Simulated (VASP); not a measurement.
A run of VASP 6.6.1:

INCAR

```
SYSTEM = Os
PREC = Accurate ; ENCUT = 520
EDIFF = 1E-6 ; ISMEAR = -1
SIGMA = 0.1 ; LREAL = .False.
LASPH = .True. ; NELM = 100
ALGO = Normal ; ISIF = 2
LWAVE = .False. ; LCHARG = .True.
GGA = RE ; LELF = .True.
LVHAR = .True. ; NBANDS = 15
```

Contents of KPOINTS:

```
Automatic mesh
0
Gamma
  21 21 12
  0 0 0
```

File POSCAR:

```
Os
1.0
    2.8344832410      0.0000000000      0.0000000000
   -1.4172416205      2.4547344933      0.0000000000
    0.0000000000      0.0000000000      4.4659566976
Os
2
Direct
    0.3333333333      0.6666666667      0.2500000000
    0.6666666667      0.3333333333      0.7500000000
```

Potentials or basis: VASP PAW PBE potentials, release 64 (Os).

The run is started by

```console
$ cat potpaw_PBE.64/Os/POTCAR > POTCAR
$ mpirun -np 1 vasp_std > vasp.out
```

Hardware: 1 thread of Intel(R) Xeon(R) 6975P-C (Granite Rapids), on a shared host.

Q: Estimate the wall time of this run.

A: Wall time 50 s on 1 thread of Intel(R) Xeon(R) 6975P-C (Granite Rapids) (shared host), peak memory 0.25 GiB. Counts: scf iterations 12, k points 336.
